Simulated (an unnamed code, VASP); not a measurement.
## Two plane-wave programs on BaTe

Contents of INCAR:

```
  PREC = Accurate
  ENCUT = 520
  EDIFF = 1E-7
  ISMEAR = 0
  SIGMA = 0.05
  LREAL = False
  LASPH = True
  NELM = 80
  ALGO = Normal
  ISIF = 2
  LWAVE = False
  LCHARG = False
  GGA = PS
  NBANDS = 15
```

Contents of KPOINTS:

```
Automatic mesh
0
Gamma
  6 6 6
```

POSCAR

```
BaTe
1.0
    3.9214687200      0.0000000000      0.0000000000
    0.0000000000      3.9214687200      0.0000000000
    0.0000000000      0.0000000000      4.0919673600
Ba Te
1 1
Direct
    0.0000000000      0.0000000000      0.0000000000
    0.5000000000      0.5000000000      0.5000000000
```

Input for the unnamed code:

```yaml
crystal:
  lattice:
    - [3.92146872, 0.0, 0.0]
    - [0.0, 3.92146872, 0.0]
    - [0.0, 0.0, 4.09196736]
  atoms:
    - { symbol: Ba, position: [0.0, 0.0, 0.0] }
    - { symbol: Te, position: [0.5, 0.5, 0.5] }
basis:
  ecutwfc: 420
kpoints:
  mp_grid: { grid: [6, 6, 6] }
hamiltonian:
  xc: pbesol
scf:
  occupations: { method: gaussian, width: 0.05 }
output:
  forces: true
  stress: true
  eigenvalues: true
```

Change from the starting cell: strain -0.080 along x and y, -0.040 along z, atoms carried along.

Alike in both runs: task single point; functional PBEsol; k mesh 6 × 6 × 6; occupations gaussian, width 0.05 eV; no spin polarisation.

```csv
,VASP,unnamed code
version,VASP 6.6.1,unnamed code
potentials or method,"VASP PAW PBE potentials, release 64 (Ba_sv, Te)","scalar-relativistic, plane waves, PAW"
plane-wave cutoff (eV),520,420
valence electrons in the cell,16,26
```

```tsv
	VASP	unnamed code	unnamed code less VASP
pressure (GPa)	7.6	6.6	-0.99
traceless stress, the component that is largest in VASP (GPa)	-2.22	-2.32	-0.100
```

VASP's potentials were made for PBE, not for PBEsol. The functional is the same, so the differences come from potentials, cutoffs and numerics. VASP's potentials hold 16 valence electrons a cell and the unnamed code's 26, so a difference there can come from the potentials and not from the codes.

Neither program's run includes spin-orbit coupling.
